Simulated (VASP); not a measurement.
Set up this calculation in VASP 6.6.1, as the native input.

```yaml
Task: single point
Functional: PBEsol
Potentials_or_basis: VASP PAW PBE potentials, release 64 (K_sv, Ta_pv, O)
Cutoff: 520 eV
k_mesh: 5 × 5 × 4
Occupations: fermi-dirac, width 0.05 eV
Spin: no spin polarisation
Dipole_correction: no
Further_INCAR_settings: ALGO = Normal; EDIFF = 1e-06; NBANDS = 27
```

The structure of KTaO3 lies in POSCAR:

```
KTaO3
1.0
    3.9854390000      0.0000000000      0.0000000000
    0.0000000000      3.9854390000      0.0000000000
    0.0000000000      0.0000000000      3.9854390000
K Ta O
1 1 3
Direct
    0.0000000000      0.0000000000      0.0000000000
    0.5000000000      0.5000000000      0.5000000000
    0.5000000000      0.5000000000      0.0000000000
    0.0000000000      0.5000000000      0.5000000000
    0.5000000000      0.0000000000      0.5000000000
```

These files were run (other wordings do the same):

INCAR

```
PREC = Accurate
ENCUT = 520
EDIFF = 1E-6
ISMEAR = -1
SIGMA = 0.05
LREAL = F
LASPH = T
NELM = 120
ALGO = Normal
ISIF = 2
LWAVE = F
LCHARG = T
GGA = PS
LELF = T
LVHAR = T
NBANDS = 27
GGA_COMPAT = F
```

KPOINTS

```
regular mesh
0
Gamma
  5 5 4
```

Potentials or basis: VASP PAW PBE potentials, release 64 (K_sv, Ta_pv, O).

Command:

```bash
$ cat potpaw_PBE.64/K_sv/POTCAR potpaw_PBE.64/Ta_pv/POTCAR potpaw_PBE.64/O/POTCAR > POTCAR
$ mpirun -np 1 vasp_std > vasp.out
```

Results of the run:

* Pressure: 0.7 GPa
* Band gap on the k mesh: 2.14 eV (least direct gap 2.70 eV)

Caveat: the PAW data sets were made with another functional, which shifts forces and pressure a little; spin-orbit coupling is left out, which moves the levels of the heavy elements.

Run time: 30 s on 1 thread of Intel Xeon 8481C, on a shared host, peak memory 0.19 GiB.
